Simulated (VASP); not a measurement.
# Ga15As15Cl (a cell with a defect) in VASP: relaxation of the atoms with PBE

Aim: the relaxation of the atoms of Ga15As15Cl (a cell with a defect) with PBE.

Program: VASP 6.6.1. These are calculated values, not measurements. Logs are shortened: lines on timing, memory, paths and dates and some standing lists are left out, and cuts for length are marked.

### Step 1. The cell of the first run

The cell holds a defect, 31 atoms: a = 9.812 Å, b = 9.812 Å, c = 9.812 Å, α = 109.47°, β = 109.47°, γ = 109.47°.

### Step 2. Relaxation of the atoms, PBE

INCAR

```
SYSTEM = Ga15As15Cl
  ALGO = Normal
  EDIFF = 1E-7
  EDIFFG = -0.03
  ENCUT = 450
  GGA = PE
  GGA_COMPAT = .FALSE.
  IBRION = 2
  ISIF = 2
  ISMEAR = 0
  LASPH = .TRUE.
  LCHARG = .FALSE.
  LREAL = Auto
  LWAVE = .FALSE.
  NELECT = 278.0
  NELM = 120
  NELMIN = 4
  NSW = 100
  PREC = Accurate
  SIGMA = 0.01
```

KPOINTS

```
Automatic mesh
0
Gamma
  1 1 1
  0.25 0.25 0.25
```

POSCAR

```
Ga15As15Cl
1.0
   -5.6649742000      5.6649742000     -5.6649742000
    5.6649742000      5.6649742000      5.6649742000
    5.6649742000     -5.6649742000     -5.6649742000
Ga As Cl
15 15 1
Direct
    0.0000000000      0.0000000000      0.0000000000
    0.0000000000      0.2500000000      0.7500000000
    0.0000000000      0.5000000000      0.5000000000
    0.0000000000      0.7500000000      0.2500000000
    0.2500000000      0.0000000000      0.7500000000
    0.2500000000      0.5000000000      0.2500000000
    0.2500000000      0.7500000000      0.0000000000
    0.5000000000      0.0000000000      0.5000000000
    0.5000000000      0.2500000000      0.2500000000
    0.5000000000      0.5000000000      0.0000000000
    0.5000000000      0.7500000000      0.7500000000
    0.7500000000      0.0000000000      0.2500000000
    0.7500000000      0.2500000000      0.0000000000
    0.7500000000      0.5000000000      0.7500000000
    0.7500000000      0.7500000000      0.5000000000
    0.0000000000      0.0000000000      0.7500000000
    0.0000000000      0.5000000000      0.2500000000
    0.0000000000      0.7500000000      0.0000000000
    0.2500000000      0.0000000000      0.5000000000
    0.2500000000      0.2500000000      0.2500000000
    0.2500000000      0.5000000000      0.0000000000
    0.2500000000      0.7500000000      0.7500000000
    0.5000000000      0.0000000000      0.2500000000
    0.5000000000      0.2500000000      0.0000000000
    0.5000000000      0.5000000000      0.7500000000
    0.5000000000      0.7500000000      0.5000000000
    0.7500000000      0.0000000000      0.0000000000
    0.7500000000      0.2500000000      0.7500000000
    0.7500000000      0.5000000000      0.5000000000
    0.7500000000      0.7500000000      0.2500000000
    0.0000000000      0.2500000000      0.5000000000
```

Potentials or basis: VASP PAW PBE potentials, release 64 (Ga_d, As, Cl).

Started as:

```
> cat potpaw_PBE.64/Ga_d/POTCAR potpaw_PBE.64/As/POTCAR potpaw_PBE.64/Cl/POTCAR > POTCAR
> mpirun -np 1 vasp_std > vasp.out
```

OUTCAR:

```text
SYSTEM = Ga15As15Cl
   EDIFF = 1E-7
   EDIFFG = -0.03
   ENCUT = 450
   GGA = PE
   IBRION = 2
   ISIF = 2
   ISMEAR = 0
   LASPH = .TRUE.
   LREAL = Auto
   NELECT = 278.0
   NELM = 120
   NELMIN = 4
   NSW = 100
   PREC = Accurate

 ion  position               nearest neighbor table
   1  0.000  0.000  0.000-  16 2.45  18 2.45  20 2.45  27 2.45
   2  0.000  0.250  0.750-  16 2.45  21 2.45  28 2.45  31 2.45
   3  0.000  0.500  0.500-  17 2.45  22 2.45  29 2.45  31 2.45
   4  0.000  0.750  0.250-  17 2.45  18 2.45  19 2.45  30 2.45
   5  0.250  0.000  0.750-  16 2.45  19 2.45  22 2.45  24 2.45
   6  0.250  0.500  0.250-  17 2.45  20 2.45  21 2.45  26 2.45
[... 10 lines left out ...]
  17  0.000  0.500  0.250-   3 2.45   4 2.45   6 2.45  13 2.45
  18  0.000  0.750  0.000-   1 2.45   4 2.45   7 2.45  14 2.45
  19  0.250  0.000  0.500-   4 2.45   5 2.45   8 2.45
  20  0.250  0.250  0.250-   1 2.45   6 2.45   9 2.45
  21  0.250  0.500  0.000-   2 2.45   6 2.45   7 2.45  10 2.45
  22  0.250  0.750  0.750-   3 2.45   5 2.45   7 2.45  11 2.45
  23  0.500  0.000  0.250-   7 2.45   8 2.45   9 2.45  12 2.45
  24  0.500  0.250  0.000-   5 2.45   9 2.45  10 2.45  13 2.45
  25  0.500  0.500  0.750-  10 2.45  11 2.45  14 2.45
  26  0.500  0.750  0.500-   6 2.45   8 2.45  11 2.45  15 2.45
  27  0.750  0.000  0.000-   1 2.45  11 2.45  12 2.45  13 2.45
  28  0.750  0.250  0.750-   2 2.45   8 2.45  13 2.45  14 2.45
  29  0.750  0.500  0.500-   3 2.45   9 2.45  14 2.45  15 2.45
  30  0.750  0.750  0.250-   4 2.45  10 2.45  12 2.45  15 2.45
  31  0.000  0.250  0.500-   2 2.45   3 2.45  12 2.45

  LATTYP: Found a body centered cubic cell.
 ALAT       =    11.3299484000

  Lattice vectors:

 A1 = (  -5.6649742000,   5.6649742000,  -5.6649742000)
 A2 = (   5.6649742000,   5.6649742000,   5.6649742000)
 A3 = (   5.6649742000,  -5.6649742000,  -5.6649742000)

Analysis of symmetry for initial positions (statically):
=====================================================================
 Subroutine PRICEL returns:
 Original cell was already a primitive cell.

 Routine SETGRP: Setting up the symmetry group for a
 body centered cubic supercell.

 Subroutine GETGRP returns: Found  6 space group operations
 (whereof  1 operations were pure point group operations)
 out of a pool of 48 trial point group operations.

The static configuration has the point symmetry C_1 .
 The point group associated with its full space group is C_3v.

Analysis of symmetry for dynamics (positions and initial velocities):
=====================================================================
 Subroutine PRICEL returns:
 Original cell was already a primitive cell.

 Routine SETGRP: Setting up the symmetry group for a
 body centered cubic supercell.

 Subroutine GETGRP returns: Found  6 space group operations
 (whereof  1 operations were pure point group operations)
 out of a pool of 48 trial point group operations.

The dynamic configuration has the point symmetry C_1 .
 The point group associated with its full space group is C_3v.

 Subroutine INISYM returns: Found  6 space group operations
 (whereof  1 operations are pure point group operations),
 and found     1 'primitive' translations

----------------------------------------------------------------------------------------

                                     Primitive cell

  volume of cell :     727.1999

  direct lattice vectors                    reciprocal lattice vectors
    -5.664974200  5.664974200 -5.664974200     0.000000000  0.088261655 -0.088261655
     5.664974200  5.664974200  5.664974200     0.088261655  0.088261655  0.000000000
     5.664974200 -5.664974200 -5.664974200     0.088261655  0.000000000 -0.088261655

  length of vectors
     9.812023138  9.812023138  9.812023138     0.124820830  0.124820830  0.124820830

  position of ions in fractional coordinates (direct lattice)
     0.000000000  0.000000000  0.000000000
     0.000000000  0.250000000  0.750000000
     0.000000000  0.500000000  0.500000000
     0.000000000  0.750000000  0.250000000
     0.250000000  0.000000000  0.750000000
     0.250000000  0.500000000  0.250000000
[... 23 lines left out ...]
     0.750000000  0.750000000  0.250000000
     0.000000000  0.250000000  0.500000000

  ion indices of the primitive-cell ions
   primitive index   ion index
                 1           1
                 2           2
                 3           3
                 4           4
                 5           5
                 6           6
[... 23 lines left out ...]
                30          30
                31          31

----------------------------------------------------------------------------------------

 KPOINTS: Automatic mesh

Automatic generation of k-mesh.
 Grid dimensions read from file:
 generate k-points for:    1    1    1

 Generating k-lattice:

  Cartesian coordinates                     Fractional coordinates (reciprocal lattice)
     0.000000000  0.088261655 -0.088261655     1.000000000  0.000000000  0.000000000
     0.088261655  0.088261655  0.000000000     0.000000000  1.000000000  0.000000000
     0.088261655  0.000000000 -0.088261655     0.000000000  0.000000000  1.000000000

  Length of vectors
     0.124820830  0.124820830  0.124820830

  Shift w.r.t. Gamma in fractional coordinates (k-lattice)
     0.250000000  0.250000000  0.250000000

 Subroutine IBZKPT returns following result:
 ===========================================

 Found      1 irreducible k-points:

 Following reciprocal coordinates:
            Coordinates               Weight
  0.250000  0.250000  0.250000      2.000000
   k-points           NKPTS =      1   k-points in BZ     NKDIM =      1   number of bands    NBANDS=    166
   number of dos      NEDOS =    301   number of ions     NIONS =     31
   total plane-waves  NPLWV = 343000
   dimension x,y,z NGX =    70 NGY =   70 NGZ =   70
   dimension x,y,z NGXF=   140 NGYF=  140 NGZF=  140
   ions per type =              15  15   1
   NGX,Y,Z   is equivalent  to a cutoff of  11.86, 11.86, 11.86 a.u.
   NGXF,Y,Z  is equivalent  to a cutoff of  23.72, 23.72, 23.72 a.u.
 SYSTEM =  Ga15As15Cl
   PREC   = accura    normal or accurate (medium, high low for compatibility)
   ISTART =      0    job   : 0-new  1-cont  2-samecut
   ICHARG =      2    charge: 1-file 2-atom 10-const
   ISPIN  =      1    spin polarized calculation?
   LNONCOLLINEAR =      F non collinear calculations
   LSORBIT =      F    spin-orbit coupling
   LASPH  =      T    aspherical Exc in radial PAW
   ENCUT  =  450.0 eV  33.07 Ry    5.75 a.u.  16.97 16.97 16.97*2*pi/ulx,y,z
   NELM   =    120;   NELMIN=  4; NELMDL= -5     # of ELM steps
   EDIFF  = 0.1E-06   stopping-criterion for ELM
   LREAL  =      T    real-space projection
   EDIFFG = -.3E-01   stopping-criterion for IOM
   NSW    =    100    number of steps for IOM
   IBRION =      2    ionic relax: 0-MD 1-quasi-New 2-CG
   NFREE  =      1    steps in history (QN), initial steepest desc. (CG)
   ISIF   =      2    stress and relaxation
   ISYM   =      2    0-nonsym 1-usesym 2-fastsym
   POTIM  = 0.5000    time-step for ionic-motion
   TEBEG  =    0.0;   TEEND  =   0.0 temperature during run
   PSTRESS=    0.0 pullay stress
   NELECT =     278.0000    total number of electrons
   NUPDOWN=      -1.0000    fix difference up-down
   EMIN   =  10.00;   EMAX   =-10.00  energy-range for DOS
   EFERMI =   0.00;   METHOD = LEGACY
   ISMEAR =     0;   SIGMA  =   0.01  broadening in eV -4-tet -1-fermi 0-gaus
   EFERMI_NEDOS =   21; number of points for ismear=-14 and -15
   IALGO  =     38    algorithm
   IMIX   =      4    mixing-type and parameters
     AMIX     =   0.40;   BMIX     =  1.00
     AMIX_MAG =   1.60;   BMIX_MAG =  1.00
  volume/ion in A,a.u.               =      23.46       158.30
  Fermi-wavevector in a.u.,A,eV,Ry     =   1.188152  2.245281 19.207400  1.411704
  Thomas-Fermi vector in A             =   2.324287
   LORBIT       =      0    0 simple, 1 ext, 2 COOP (PROOUT), +10 PAW based schemes
   GGA     = PE    functional components
   LHFCALC =     F    Hartree Fock is set to
   AEXX    =    0.0000 exact exchange contribution
   IVDW    =     0    specifies the selected vdW correction
   LEPSILON=     F    determine dielectric tensor
   LRPA    =     F    only Hartree local field effects (RPA)
 conjugate gradient relaxation of ions
 non-spin polarized calculation
 Gauss-broadening in eV      SIGMA  =   0.01
  energy-cutoff  :      450.00
  volume of cell :      727.20
 maximum number of plane-waves:     15704
 NGX is ok and might be reduce to    70
   NGX = 33   NGY = 33   NGZ = 33

--------------------------------------- Ionic step        1  -------------------------------------------

 number of electron     278.0000104 magnetization

 Free energy of the ion-electron system (eV)
  ---------------------------------------------------
  ext. energy  EPLUGINS =         0.00000000
  ---------------------------------------------------
  free energy    TOTEN  =      -118.03774886 eV

  energy without entropy =     -118.03774886  energy(sigma->0) =     -118.03774886

------------------------ aborting loop because EDIFF is reached ----------------------------------------

  FORCE on cell =-STRESS in cart. coord.  units (eV):
  Direction    XX          YY          ZZ          XY          YZ          ZX
  --------------------------------------------------------------------------------------
  -------------------------------------------------------------------------------------
  Total       22.7285529     22.7285529     22.7285529      1.8651902      1.8651902     -1.8651902
  in kB       50.0758774     50.0758774     50.0758774      4.1094141      4.1094141     -4.1094141
  external PRESSURE =      50.0758774 kB  Pullay stress =       0.0000000 kB
[... 176 lines left out ...]
  FREE ENERGIE OF THE ION-ELECTRON SYSTEM (eV)
  ---------------------------------------------------
  free  energy   TOTEN  =      -118.6452414284 eV

  energy  without entropy=     -118.6452414284  energy(sigma->0) =     -118.64524143

[... ionic steps 4 to 13 ...]

--------------------------------------- Ionic step       14  -------------------------------------------

 number of electron     278.0000056 magnetization

------------------------ aborting loop because EDIFF is reached ----------------------------------------

  FORCE on cell =-STRESS in cart. coord.  units (eV):
  Direction    XX          YY          ZZ          XY          YZ          ZX
  --------------------------------------------------------------------------------------
  -------------------------------------------------------------------------------------
  Total       19.0203031     19.0203031     19.0203031      0.1527652      0.1527652     -0.1527652
  in kB       41.9058077     41.9058077     41.9058077      0.3365745      0.3365745     -0.3365745
  external PRESSURE =      41.9058077 kB  Pullay stress =       0.0000000 kB
[... 115 lines left out ...]
  energy  without entropy=     -119.2312756453  energy(sigma->0) =     -119.23127565

--------------------------------------- Ionic step       16  -------------------------------------------

 number of electron     278.0000052 magnetization

 Free energy of the ion-electron system (eV)
  ---------------------------------------------------
  ext. energy  EPLUGINS =         0.00000000
  ---------------------------------------------------
  free energy    TOTEN  =      -119.23265061 eV

  energy without entropy =     -119.23265061  energy(sigma->0) =     -119.23265061

 E-fermi :   3.5639     XC(G=0):  -9.4087

 val. band max:        3.5011807286   @ k =   0.2500   0.2500   0.2500
 cond. band min:       4.6892864707   @ k =   0.2500   0.2500   0.2500
 fundamental gap:      1.1881057421
 Fermi energy:         3.5638771707

 k-point     1 :       0.2500    0.2500    0.2500
  band No.  band energies     occupation
      1     -12.7391      2.00000
      2     -11.6841      2.00000
      3     -11.6841      2.00000
      4     -11.6357      2.00000
      5     -11.6357      2.00000
      6     -11.6317      2.00000
[... 143 lines left out ...]
    150       5.8368      0.00000
    151       5.9184      0.00000
 [bands above 151 left out]

------------------------ aborting loop because EDIFF is reached ----------------------------------------

  FORCE on cell =-STRESS in cart. coord.  units (eV):
  Direction    XX          YY          ZZ          XY          YZ          ZX
  --------------------------------------------------------------------------------------
  -------------------------------------------------------------------------------------
  Total       19.2068962     19.2068962     19.2068962      0.1146258      0.1146258     -0.1146258
  in kB       42.3169123     42.3169123     42.3169123      0.2525453      0.2525453     -0.2525453
  external PRESSURE =      42.3169123 kB  Pullay stress =       0.0000000 kB
[... 46 lines left out ...]
  FREE ENERGIE OF THE ION-ELECTRON SYSTEM (eV)
  ---------------------------------------------------
  free  energy   TOTEN  =      -119.2326506146 eV

  energy  without entropy=     -119.2326506146  energy(sigma->0) =     -119.23265061

 reached required accuracy - stopping structural energy minimisation
```

Run time: 65 min. Hardware: 1 thread of Intel Xeon 8259CL, shared host; peak memory 0.83 GiB.

What came out:

- Free energy: -119.2327 eV
- Energy gained by relaxing: 38.5 meV/atom
- Ionic steps: 16
- Largest force after relaxing: 0.028 eV/Å

Forces on the atoms (eV/Å):
```
Ga  -0.008  0.002  0.004
Ga  -0.007  0.007 -0.001
Ga  -0.007  0.001 -0.007
Ga  -0.008 -0.004 -0.002
Ga  -0.002 -0.004 -0.008
Ga  -0.002  0.008  0.004
Ga  -0.013 -0.004  0.004
Ga   0.005 -0.001  0.005
Ga   0.005 -0.005  0.001
Ga   0.004  0.002 -0.008
Ga   0.004  0.008 -0.002
Ga  -0.001  0.007 -0.007
Ga   0.004 -0.004 -0.013
Ga   0.001 -0.005  0.005
Ga   0.004  0.013  0.004
As  -0.006  0.001  0.007
As  -0.006 -0.007 -0.001
As   0.005  0.012 -0.012
As   0.008  0.007  0.008
As   0.008 -0.008 -0.007
As  -0.001  0.006  0.007
As  -0.001 -0.007 -0.006
As   0.028  0.000  0.000
As  -0.012  0.012  0.005
As  -0.007 -0.008  0.008
As  -0.012 -0.005 -0.012
As   0.007  0.006 -0.001
As   0.000  0.000  0.028
As   0.000 -0.028  0.000
As   0.007  0.001 -0.006
Cl   0.008 -0.008  0.008
```

Step by step:
```csv
step,energy change (eV),largest force (eV/Å),pressure (GPa)
1,0.0000,1.1123,5.01
2,-0.4511,0.7071,4.96
3,-0.6075,0.8302,5.00
4,-0.8496,0.6331,4.79
5,-1.0525,0.4465,4.39
6,-1.1355,0.3662,4.17
7,-1.1360,0.3694,4.18
8,-1.1572,0.2773,4.17
9,-1.1639,0.1892,4.17
10,-1.1789,0.1142,4.15
11,-1.1824,0.1074,4.14
12,-1.1902,0.0701,4.15
13,-1.1903,0.0717,4.15
14,-1.1934,0.0354,4.19
15,-1.1935,0.0493,4.20
16,-1.1949,0.0278,4.23
```

Final structure:
```
CELL_PARAMETERS angstrom
-5.66497 5.66497 -5.66497
5.66497 5.66497 5.66497
5.66497 -5.66497 -5.66497
ATOMIC_POSITIONS crystal
Ga 0.02114 0.01446 0.01443
Ga 0.00078 0.25000 0.77352
Ga 0.00078 0.52352 0.50000
Ga 0.02114 0.76443 0.26446
Ga 0.25668 0.99996 0.73554
Ga 0.25668 0.48554 0.24996
Ga 0.24833 0.74917 0.99917
Ga 0.48715 0.99544 0.50000
Ga 0.48715 0.25000 0.24544
Ga 0.50671 0.50003 0.98557
Ga 0.50671 0.73557 0.75003
Ga 0.72726 0.97648 0.22648
Ga 0.74917 0.25000 0.00083
Ga 0.74171 0.50456 0.75456
Ga 0.74917 0.75083 0.50000
As 0.00629 0.99697 0.74930
As 0.00629 0.49930 0.24697
As 0.00055 0.75070 0.00070
As 0.25391 0.03324 0.50000
As 0.25391 0.25000 0.28324
As 0.25932 0.50303 0.00233
As 0.25932 0.75233 0.75303
As 0.49796 0.00180 0.25180
As 0.49986 0.25000 0.99930
As 0.47067 0.46676 0.71676
As 0.49986 0.74930 0.50000
As 0.75699 0.00070 0.99767
As 0.74615 0.25000 0.74820
As 0.74615 0.49820 0.50000
As 0.75699 0.74767 0.25070
Cl 0.97520 0.25000 0.50000
```

Caveat: the k points lie up to 0.78 Å⁻¹ apart; the cell carries a net charge on a neutralising background, which shifts energy and pressure; the cell is charged against a uniform background, so pressure and absolute levels hang on convention.
